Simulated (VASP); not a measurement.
# Au (P1) in VASP: a series of runs

Au is run at these levels: PBEsol; tasks: single point.

Program: VASP 6.6.1. These are calculated values, not measurements. Logs are shortened: lines on timing, memory, paths and dates and some standing lists are left out, and cuts for length are marked.

### 1 The cell of the first run

The typed cell holds 7 atoms: a = 5.756 Å, b = 5.756 Å, c = 5.756 Å, α = 60.00°, β = 60.00°, γ = 60.00°.

### 2 Single point, PBEsol

The input, INCAR:

```
SYSTEM = Au
PREC     = Accurate       ! precision mode
ENCUT    = 400            ! plane-wave cutoff, eV
EDIFF    = 1E-6           ! SCF threshold, eV
ISMEAR   = -1             ! smearing method
SIGMA    = 0.05           ! smearing width, eV
LREAL    = .False.        ! projectors in reciprocal space
LASPH    = .True.         ! aspherical terms in the spheres
NELM     = 120            ! most SCF steps
ALGO     = Normal         ! electronic algorithm
ISIF     = 2              ! what is computed and relaxed
LWAVE    = .False.        ! write WAVECAR
LCHARG   = .False.        ! write CHGCAR
GGA      = PS             ! functional
NBANDS   = 48             ! bands
GGA_COMPAT= .False.
```

The input, KPOINTS:

```
Automatic mesh
0
Gamma
  2 2 2
  0 0 0
```

The input, POSCAR:

```
Au
1.0
    0.0000000000      4.0700000000      4.0700000000
    4.0700000000      0.0000000000      4.0700000000
    4.0700000000      4.0700000000      0.0000000000
Au
7
Direct
   -0.0220796069      0.0221076167      0.4284857494
    0.0211819410      0.5542615479     -0.0338642506
    0.0017273956      0.4990121622      0.4893981572
    0.5009136364     -0.0017917690     -0.0098568796
    0.4459884521     -0.0212181818      0.5413901720
    0.5495367322      0.4504328010      0.0098760442
    0.5027314496      0.4971958231      0.4912378378
```

Potentials or basis: VASP PAW PBE potentials, release 64 (Au).

Command:

```console
$ cat potpaw_PBE.64/Au/POTCAR > POTCAR
$ mpirun -np 1 vasp_std > vasp.out
```

OUTCAR:

```text
SYSTEM = Au
   PREC = Accurate
   ENCUT = 400
   EDIFF = 1E-6
   ISMEAR = -1
   LREAL = .False.
   LASPH = .True.
   NELM = 120
   ISIF = 2
   GGA = PS

 ion  position               nearest neighbor table
   1  0.978  0.022  0.428-   7 2.76   4 2.79   3 2.79   5 2.91   2 2.91   2 2.94   5 2.94   3 3.01
                             4 3.01   7 3.04   6 3.45
   2  0.021  0.554  0.966-   7 2.77   4 2.79   3 2.82   6 2.91   1 2.91   6 2.93   1 2.94   3 2.98
                             4 3.00   7 3.02   5 3.46
   3  0.002  0.499  0.489-   1 2.79   5 2.79   6 2.81   2 2.82   7 2.87   7 2.88   6 2.97   2 2.98
                             5 3.00   1 3.01
   4  0.501  0.998  0.990-   1 2.79   2 2.79   6 2.81   5 2.82   7 2.87   7 2.88   6 2.97   5 2.98
                             2 3.00   1 3.01
   5  0.446  0.979  0.541-   7 2.77   3 2.79   4 2.82   6 2.91   1 2.91   6 2.93   1 2.94   4 2.98
                             3 3.00   7 3.02   2 3.46
   6  0.550  0.450  0.010-   7 2.78   3 2.81   4 2.81   2 2.91   5 2.91   5 2.93   2 2.93   4 2.97
                             3 2.97   7 3.00   1 3.45
   7  0.503  0.497  0.491-   1 2.76   2 2.77   5 2.77   6 2.78   4 2.87   3 2.87   3 2.88   4 2.88
                             6 3.00   5 3.02   2 3.02   1 3.04

  LATTYP: Found a face centered cubic cell.
 ALAT       =     8.1400000000

  Lattice vectors:

 A1 = (   0.0000000000,   4.0700000000,   4.0700000000)
 A2 = (   4.0700000000,   0.0000000000,   4.0700000000)
 A3 = (   4.0700000000,   4.0700000000,   0.0000000000)

Analysis of symmetry for initial positions (statically):
=====================================================================
 Subroutine PRICEL returns:
 Original cell was already a primitive cell.

 Routine SETGRP: Setting up the symmetry group for a
 face centered cubic supercell.

 Subroutine GETGRP returns: Found  1 space group operations
 (whereof  1 operations were pure point group operations)
 out of a pool of 48 trial point group operations.

The static configuration has the point symmetry C_1 .

Analysis of symmetry for dynamics (positions and initial velocities):
=====================================================================
 Subroutine PRICEL returns:
 Original cell was already a primitive cell.

 Routine SETGRP: Setting up the symmetry group for a
 face centered cubic supercell.

 Subroutine GETGRP returns: Found  1 space group operations
 (whereof  1 operations were pure point group operations)
 out of a pool of 48 trial point group operations.

[... 96 lines left out ...]
   NSW    =      0    number of steps for IOM
   IBRION =     -1    ionic relax: 0-MD 1-quasi-New 2-CG
   NFREE  =      0    steps in history (QN), initial steepest desc. (CG)
   ISIF   =      2    stress and relaxation
   ISYM   =      2    0-nonsym 1-usesym 2-fastsym
   POTIM  = 0.5000    time-step for ionic-motion
   TEBEG  =    0.0;   TEEND  =   0.0 temperature during run
   PSTRESS=    0.0 pullay stress
   NELECT =      77.0000    total number of electrons
   NUPDOWN=      -1.0000    fix difference up-down
   EMIN   =  10.00;   EMAX   =-10.00  energy-range for DOS
   EFERMI =   0.00;   METHOD = LEGACY
   ISMEAR =    -1;   SIGMA  =   0.05  broadening in eV -4-tet -1-fermi 0-gaus
   EFERMI_NEDOS =   21; number of points for ismear=-14 and -15
   IALGO  =     38    algorithm
   IMIX   =      4    mixing-type and parameters
     AMIX     =   0.40;   BMIX     =  1.00
     AMIX_MAG =   1.60;   BMIX_MAG =  1.00
  volume/ion in A,a.u.               =      19.26       129.99
  Fermi-wavevector in a.u.,A,eV,Ry     =   1.358211  2.566647 25.099182  1.844738
  Thomas-Fermi vector in A             =   2.485064
   LORBIT       =      0    0 simple, 1 ext, 2 COOP (PROOUT), +10 PAW based schemes
   GGA     = PS    functional components
   LHFCALC =     F    Hartree Fock is set to
   AEXX    =    0.0000 exact exchange contribution
   IVDW    =     0    specifies the selected vdW correction
   LEPSILON=     F    determine dielectric tensor
   LRPA    =     F    only Hartree local field effects (RPA)
 non-spin polarized calculation
  energy-cutoff  :      400.00
  volume of cell :      134.84
 maximum number of plane-waves:      2452
 NGX is ok and might be reduce to    40

 number of electron      76.9999996 magnetization

 Free energy of the ion-electron system (eV)
  ---------------------------------------------------
  ext. energy  EPLUGINS =         0.00000000
  ---------------------------------------------------
  free energy    TOTEN  =       -25.29158345 eV

  energy without entropy =      -25.26112027  energy(sigma->0) =      -25.27635186

 E-fermi :   7.7736     XC(G=0): -12.0456

 val. band max:        7.7013577831   @ k =   0.0000   0.0000   0.0000
 cond. band min:       7.8544674139   @ k =   0.5000   0.5000   0.0000
 fundamental gap:      0.1531096309
 Fermi energy:         7.7735956301

 k-point     1 :       0.0000    0.0000    0.0000
  band No.  band energies     occupation
      1      -1.6863      2.00000
      2       0.5916      2.00000
      3       0.6022      2.00000
      4       0.6294      2.00000
      5       0.6563      2.00000
      6       1.1447      2.00000
[... 397 lines left out ...]
     47      14.6349      0.00000
     48      16.2558      0.00000

------------------------ aborting loop because EDIFF is reached ----------------------------------------

  FORCE on cell =-STRESS in cart. coord.  units (eV):
  Direction    XX          YY          ZZ          XY          YZ          ZX
  --------------------------------------------------------------------------------------
  -------------------------------------------------------------------------------------
  Total       -3.4199768     -5.1231377     -5.0475762     -0.3319775      0.0015586     -0.0053693
  in kB      -40.6368957    -60.8742165    -59.9763794     -3.9446282      0.0185192     -0.0637991
  external PRESSURE =     -53.8291639 kB  Pullay stress =       0.0000000 kB

 VOLUME and BASIS-vectors are now :
 -----------------------------------------------------------------------------
  energy-cutoff  :      400.00
  volume of cell :      134.84
      direct lattice vectors                 reciprocal lattice vectors
     0.000000000  4.070000000  4.070000000    -0.122850123  0.122850123  0.122850123
     4.070000000  0.000000000  4.070000000     0.122850123 -0.122850123  0.122850123
     4.070000000  4.070000000  0.000000000     0.122850123  0.122850123 -0.122850123

 POSITION                                       TOTAL-FORCE (eV/Angst)
 -----------------------------------------------------------------------------------
      1.83392      5.72407      4.07011         0.192463      0.409963      0.000221
      6.18802      4.01838      2.34205        -0.146298      0.005520     -0.322235
      4.02283      1.99888      2.03801        -0.007930     -0.034085     -0.031849
      8.09259      6.06860      6.10143        -0.006172     -0.034134      0.033457
      6.18710      4.01863      5.79882        -0.144632      0.003651      0.319654
      1.87346      2.27681      4.06988         0.112357     -0.272444     -0.000278
      4.02292      4.04545      4.06970         0.000212     -0.078471      0.001030
 -----------------------------------------------------------------------------------
    total drift:                               -0.000027      0.000060     -0.000002

  FREE ENERGIE OF THE ION-ELECTRON SYSTEM (eV)
  ---------------------------------------------------
  free  energy   TOTEN  =       -25.2915834453 eV

  energy  without entropy=      -25.2611202731  energy(sigma->0) =      -25.27635186
```

OSZICAR:

```text
N       E                     dE             d eps       ncg     rms          rms(c)
DAV:   1     0.433166302578E+03    0.43317E+03   -0.33449E+04   768   0.124E+03
DAV:   2    -0.153129800912E+02   -0.44848E+03   -0.42643E+03   848   0.301E+02
DAV:   3    -0.276297591079E+02   -0.12317E+02   -0.12041E+02   864   0.483E+01
DAV:   4    -0.277669753484E+02   -0.13722E+00   -0.13702E+00   840   0.511E+00
DAV:   5    -0.277690034228E+02   -0.20281E-02   -0.20277E-02   848   0.669E-01    0.223E+01
DAV:   6    -0.254440208745E+02    0.23250E+01   -0.62242E+00   824   0.138E+01    0.142E+01
DAV:   7    -0.253121377478E+02    0.13188E+00   -0.49985E-01   816   0.387E+00    0.682E+00
DAV:   8    -0.252950186233E+02    0.17119E-01   -0.66027E-02   816   0.226E+00    0.790E-01
DAV:   9    -0.252915469938E+02    0.34716E-02   -0.10274E-02   824   0.116E+00    0.219E-01
DAV:  10    -0.252915706762E+02   -0.23682E-04   -0.10192E-03   848   0.198E-01    0.495E-02
DAV:  11    -0.252915782416E+02   -0.75654E-05   -0.95827E-05   832   0.945E-02    0.334E-02
DAV:  12    -0.252915835493E+02   -0.53078E-05   -0.95644E-06   808   0.296E-02    0.653E-03
DAV:  13    -0.252915834453E+02    0.10400E-06   -0.57911E-07   496   0.485E-03
   1 F= -.25291583E+02 E0= -.25276352E+02  d E =-.304632E-01
```

It took 49 s on 1 thread of Intel Xeon 8481C, shared host; peak memory 0.24 GiB.

What came out:

| Property | Result |
| --- | --- |
| Free energy | -25.2916 eV |
| Pressure | -5.4 GPa |
| Largest force | 0.453 eV/Å |
| Band gap on the k mesh | zero (an odd number of electrons rules out a gap without spin polarisation) |

Forces on the atoms (eV/Å):
```
Au   0.192  0.410  0.000
Au  -0.146  0.006 -0.322
Au  -0.008 -0.034 -0.032
Au  -0.006 -0.034  0.033
Au  -0.145  0.004  0.320
Au   0.112 -0.272  0.000
Au   0.000 -0.078  0.001
```

Stress tensor (GPa, compression positive):
```
-4.06 -0.39 -0.01
-0.39 -6.09  0.00
-0.01  0.00 -6.00
```

Levels at points of the mesh, in eV from the Fermi level:
| k point | band 35 | band 36 | band 37 | band 38 | band 39 | band 40 | band 41 | band 42 |
| --- | --- | --- | --- | --- | --- | --- | --- | --- |
| (0.00, 0.00, 0.00) | -1.91 | -1.91 | -0.49 | -0.23 | -0.07 | -0.07 | 1.93 | 2.18 |
| (0.50, 0.00, 0.00) | -2.17 | -2.04 | -2.00 | 0.44 | 0.48 | 1.23 | 1.31 | 1.53 |
| (0.00, 0.50, 0.00) | -2.17 | -2.04 | -2.00 | 0.44 | 0.48 | 1.23 | 1.32 | 1.53 |
| (0.00, 0.00, 0.50) | -2.13 | -2.04 | -1.99 | 0.44 | 0.51 | 1.20 | 1.34 | 1.49 |
| (0.50, 0.50, 0.50) | -2.13 | -2.05 | -1.99 | 0.44 | 0.51 | 1.20 | 1.34 | 1.49 |
| (0.50, 0.50, 0.00) | -2.61 | -2.53 | -1.74 | -0.96 | -0.27 | -0.22 | 0.08 | 4.98 |
| (0.00, 0.50, 0.50) | -2.80 | -2.71 | -1.99 | -0.79 | -0.31 | -0.31 | 0.11 | 4.88 |
| (0.50, 0.00, 0.50) | -2.61 | -2.53 | -1.74 | -0.96 | -0.27 | -0.23 | 0.08 | 4.97 |

Caveat: the k points lie up to 0.67 Å⁻¹ apart, too coarse for converged energies and pressures of a metal; the PAW data sets were made with another functional, which shifts forces and pressure a little; spin-orbit coupling is left out, which moves the levels of the heavy elements.

### 3 Single point, PBEsol

The input, INCAR:

```
SYSTEM = Au
ALGO = Normal
EDIFF = 1E-6
ENCUT = 400
GGA = PS
GGA_COMPAT = .False.
ISIF = 2
ISMEAR = -1
LASPH = .True.
LCHARG = .False.
LREAL = .False.
LWAVE = .False.
NBANDS = 48
NELM = 120
PREC = Accurate
SIGMA = 0.05
```

The input, KPOINTS:

```
k-points
0
Gamma
  2 2 2
  0 0 0
```

The input, POSCAR:

```
Au
1.0
    0.0000000000      4.0700000000      4.0700000000
    4.0700000000      0.0000000000      4.0700000000
    4.0700000000      4.0700000000      0.0000000000
Au
7
Direct
   -0.0217595823      0.0216482801      0.0713418919
    0.0208691646      0.5542168305     -0.0411047912
    0.0018113022      0.4987990172      0.5100754300
    0.5010674447     -0.0017993857      0.0106605651
    0.4459608108     -0.0208119165      0.5339315725
    0.5028808354      0.4971314496      0.0084176904
    0.5491701474      0.4508158477      0.4900111794
```

Potentials or basis: VASP PAW PBE potentials, release 64 (Au).

Command:

```console
$ cat potpaw_PBE.64/Au/POTCAR > POTCAR
$ mpirun -np 1 vasp_std > vasp.out
```

OUTCAR:

```text
SYSTEM = Au
   EDIFF = 1E-6
   ENCUT = 400
   GGA = PS
   ISIF = 2
   ISMEAR = -1
   LASPH = .True.
   LREAL = .False.
   NELM = 120
   PREC = Accurate

 ion  position               nearest neighbor table
   1  0.978  0.022  0.071-   6 2.76   4 2.79   3 2.79   5 2.91   2 2.91   2 2.94   5 2.94   3 3.01
                             4 3.01   6 3.04   7 3.45
   2  0.021  0.554  0.959-   6 2.77   4 2.79   3 2.82   7 2.91   1 2.91   7 2.93   1 2.94   3 2.98
                             4 3.00   6 3.02   5 3.46
   3  0.002  0.499  0.510-   1 2.79   5 2.79   7 2.82   2 2.82   6 2.87   6 2.89   7 2.97   2 2.98
                             5 3.00   1 3.01
   4  0.501  0.998  0.011-   1 2.79   2 2.79   7 2.82   5 2.82   6 2.87   6 2.89   7 2.97   5 2.97
                             2 3.00   1 3.01
[... 605 lines left out ...]
  in kB      -60.7630897    -40.7959793    -59.9825122     -4.1132877      0.0296620      0.0083670
  external PRESSURE =     -53.8471937 kB  Pullay stress =       0.0000000 kB

 VOLUME and BASIS-vectors are now :
 -----------------------------------------------------------------------------
  energy-cutoff  :      400.00
  volume of cell :      134.84
      direct lattice vectors                 reciprocal lattice vectors
     0.000000000  4.070000000  4.070000000    -0.122850123  0.122850123  0.122850123
     4.070000000  0.000000000  4.070000000     0.122850123 -0.122850123  0.122850123
     4.070000000  4.070000000  0.000000000     0.122850123  0.122850123 -0.122850123

 POSITION                                       TOTAL-FORCE (eV/Angst)
 -----------------------------------------------------------------------------------
      0.37847      4.27180      4.06955        -0.403575     -0.199900      0.000665
      6.15837      3.98764      2.34060        -0.012228      0.146609     -0.325929
      4.10612      2.08338      2.03748         0.035877      0.002245     -0.031183
      4.10607      2.08273      6.10202         0.037649      0.005342      0.032680
      6.15840      3.98816      5.80036        -0.014053      0.145280      0.322831
      2.05758      2.08099      4.07005         0.080670      0.008220     -0.000373
      3.82917      4.22947      4.06994         0.275660     -0.107796      0.001309
 -----------------------------------------------------------------------------------
    total drift:                               -0.000032      0.000023      0.000001

  FREE ENERGIE OF THE ION-ELECTRON SYSTEM (eV)
  ---------------------------------------------------
  free  energy   TOTEN  =       -25.2938809926 eV

  energy  without entropy=      -25.2639864003  energy(sigma->0) =      -25.27893370
```

OSZICAR:

```text
N       E                     dE             d eps       ncg     rms          rms(c)
DAV:   1     0.429279944695E+03    0.42928E+03   -0.33058E+04   768   0.123E+03
DAV:   2    -0.158724605718E+02   -0.44515E+03   -0.42038E+03   848   0.299E+02
DAV:   3    -0.276593691119E+02   -0.11787E+02   -0.11565E+02   856   0.478E+01
DAV:   4    -0.277693412272E+02   -0.10997E+00   -0.10993E+00   816   0.476E+00
DAV:   5    -0.277710176573E+02   -0.16764E-02   -0.16746E-02   896   0.613E-01    0.223E+01
DAV:   6    -0.254464375678E+02    0.23246E+01   -0.62228E+00   800   0.138E+01    0.142E+01
DAV:   7    -0.253144022895E+02    0.13204E+00   -0.50366E-01   832   0.387E+00    0.682E+00
DAV:   8    -0.252972372818E+02    0.17165E-01   -0.65602E-02   808   0.225E+00    0.785E-01
DAV:   9    -0.252938441609E+02    0.33931E-02   -0.10119E-02   824   0.115E+00    0.219E-01
DAV:  10    -0.252938681133E+02   -0.23952E-04   -0.10002E-03   864   0.196E-01    0.496E-02
DAV:  11    -0.252938758309E+02   -0.77176E-05   -0.94486E-05   824   0.937E-02    0.334E-02
DAV:  12    -0.252938811004E+02   -0.52695E-05   -0.94222E-06   816   0.293E-02    0.659E-03
DAV:  13    -0.252938809926E+02    0.10781E-06   -0.57558E-07   496   0.481E-03
   1 F= -.25293881E+02 E0= -.25278934E+02  d E =-.298946E-01
```

Wall time 44 s (1 thread of Intel Xeon (Emerald Rapids), shared host); peak memory 0.24 GiB.

Results:

```yaml
Free_energy: -25.2939 eV
Pressure: -5.4 GPa
Largest_force: 0.450 eV/Å
Band_gap_on_the_k_mesh: zero (an odd number of electrons rules out a gap without spin polarisation)
```

Forces on the atoms (eV/Å):
```
Au  -0.404 -0.200  0.001
Au  -0.012  0.147 -0.326
Au   0.036  0.002 -0.031
Au   0.038  0.005  0.033
Au  -0.014  0.145  0.323
Au   0.081  0.008  0.000
Au   0.276 -0.108  0.001
```

Stress tensor (GPa, compression positive):
```
-6.08 -0.41  0.00
-0.41 -4.08  0.00
 0.00  0.00 -6.00
```

Caveat: the k points lie up to 0.67 Å⁻¹ apart, too coarse for converged energies and pressures of a metal; the PAW data sets were made with another functional, which shifts forces and pressure a little; spin-orbit coupling is left out, which moves the levels of the heavy elements.

The gap in the log of VASP goes by the Fermi energy; the results here count the filled bands.